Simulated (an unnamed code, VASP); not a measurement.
## Y: VASP beside the unnamed code

Contents of INCAR:

```
PREC = Accurate
ENCUT = 520
EDIFF = 1E-6
ISMEAR = 1
SIGMA = 0.2
LREAL = False
LASPH = True
NELM = 100
ALGO = Normal
ISIF = 2
LWAVE = False
LCHARG = False
NBANDS = 18
```

File KPOINTS:

```
Automatic mesh
0
Gamma
  10 10 6
```

POSCAR

```
Y
1.0
    3.5392700426      0.0000000000      0.0000000000
   -1.7696350213      3.0650977678      0.0000000000
    0.0000000000      0.0000000000      5.5248319794
Y
2
Direct
    0.3333333333      0.6666666667      0.2500000000
    0.6666666667      0.3333333333      0.7500000000
```

Input for the unnamed code:

```yaml
crystal:
  lattice:
    - [3.5392700426, 0.0, 0.0]
    - [-1.7696350213, 3.0650977678, 0.0]
    - [0.0, 0.0, 5.5248319794]
  atoms:
    - { symbol: "Y", position: [0.3333333333, 0.6666666667, 0.25] }
    - { symbol: "Y", position: [0.6666666667, 0.3333333333, 0.75] }
hamiltonian:
  xc: lda
  pseudopotentials:
    kind: paw
    paw:
      "Y": "pseudopotentials/Y.paw"
basis:
  ecutwfc: 420
  fft_grid_basis: typed
kpoints:
  mp_grid: { grid: [10, 10, 6], shift: [0, 0, 0] }
magnetization:
  spin_polarized: false
scf:
  occupations: { method: methfessel_paxton, width: 0.2 }
  lower_state_search: "off"
output:
  stress: true
```

Alike in both runs: task single point; functional LDA; k mesh 10 × 10 × 6; occupations methfessel-paxton of order 1, width 0.2 eV; no spin polarisation.

|  | VASP | unnamed code |
| --- | --- | --- |
| version | VASP 6.6.1 | unnamed code |
| potentials or method | VASP PAW LDA potentials, release 64 (Y_sv) | plane waves (420 eV) with PAW, scalar-relativistic |
| plane-wave cutoff (eV) | 520 | 420 |
| valence electrons in the cell | 22 | 22 |

```tsv
	VASP	unnamed code	unnamed code less VASP
pressure (GPa)	-0.2	-0.1	+0.13
traceless stress, the component that is largest in VASP (GPa)	-0.28	-0.30	-0.020
```

The unnamed code warns that its potentials were made for another functional, while VASP's fit it. LDA's correlation is that of Perdew and Zunger in VASP and of Perdew and Wang (1992) in the unnamed code.

Time and hardware:

|  | VASP | unnamed code |
| --- | --- | --- |
| wall time | not given | 1.2 s |
| run on | 1 core | 2 threads |
| processor | virtual AMD Turin | Intel Xeon Platinum 8259CL (Skylake/Cascade Lake) |
| launch command | `mpirun -np 1 vasp_std > vasp.out` | `dft run input.yaml --threads 2 --pin off --max-ram 5120MiB --backend cpu --events-out ev --progress --plain --runs-dir out` |

Each run was timed once on a host shared with other jobs, which can slow it. A run may also have computed things that aren't shown. The unnamed code was a development build.
